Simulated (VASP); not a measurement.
Write the native input for VASP 6.6.1 that does the following.

```yaml
Task: single point
Functional: PBEsol
Potentials_or_basis: VASP PAW PBE potentials, release 64 (Ta_pv, O)
Cutoff: 520 eV
k_mesh: 14 × 14 × 8
Occupations: gaussian, width 0.15 eV
Spin: no spin polarisation
Dipole_correction: no
Further_INCAR_settings: ALGO = Normal; EDIFF = 1e-06; NBANDS = 33
```

The structure of Ta4O lies in POSCAR:

```
Ta4O
1.0
    3.2109380109      0.0000000000      0.0000000000
    0.0000000000      3.2109380109      0.0000000000
    0.0000000000      0.0000000000      7.3419833767
Ta O
4 1
Direct
   -0.0269711032     -0.0269711032      0.4882044761
    0.4730288968      0.4730288968      0.7709876786
    0.4730288968      0.4730288968      0.2054212736
   -0.0269711032     -0.0269711032     -0.0117955239
    0.5000000000      0.5000000000      0.5000000000
```

This cell differs from its parent crystal: all Ta atoms moved -0.150 Å, as atom 1 along Cartesian [1 1 1].

These files were run (other wordings do the same):

INCAR

```
SYSTEM = Ta4O
  PREC = Accurate
  ENCUT = 520
  EDIFF = 1E-6
  ISMEAR = 0
  SIGMA = 0.15
  LREAL = .False.
  LASPH = .True.
  NELM = 60
  ALGO = Normal
  ISIF = 2
  LWAVE = .False.
  LCHARG = .False.
  GGA = PS
  NBANDS = 33
```

KPOINTS

```
regular mesh
0
Gamma
  14 14 8
  0 0 0
```

Potentials or basis: VASP PAW PBE potentials, release 64 (Ta_pv, O).

Launch:

```sh
$ cat potpaw_PBE.64/Ta_pv/POTCAR potpaw_PBE.64/O/POTCAR > POTCAR
$ mpirun -np 1 vasp_std > vasp.out
```

It gave:

```json
{
  "Pressure": "1.5 GPa",
  "Largest force": "1.909 eV/Å",
  "Band gap on the k mesh": "zero (bands 25 and 26 overlap by 1.09 eV)"
}
```

Caveat: the cell differs from its parent crystal (all Ta atoms moved -0.150 Å, as atom 1 along Cartesian [1 1 1]); the PAW data sets were made with another functional, which shifts forces and pressure a little; spin-orbit coupling is left out, which moves the levels of the heavy elements.

Run time: 12 min on 1 thread of Intel(R) Xeon(R) Platinum 8175M CPU @ 2.50GHz (Skylake/Cascade Lake) (shared host), peak memory 0.82 GiB.
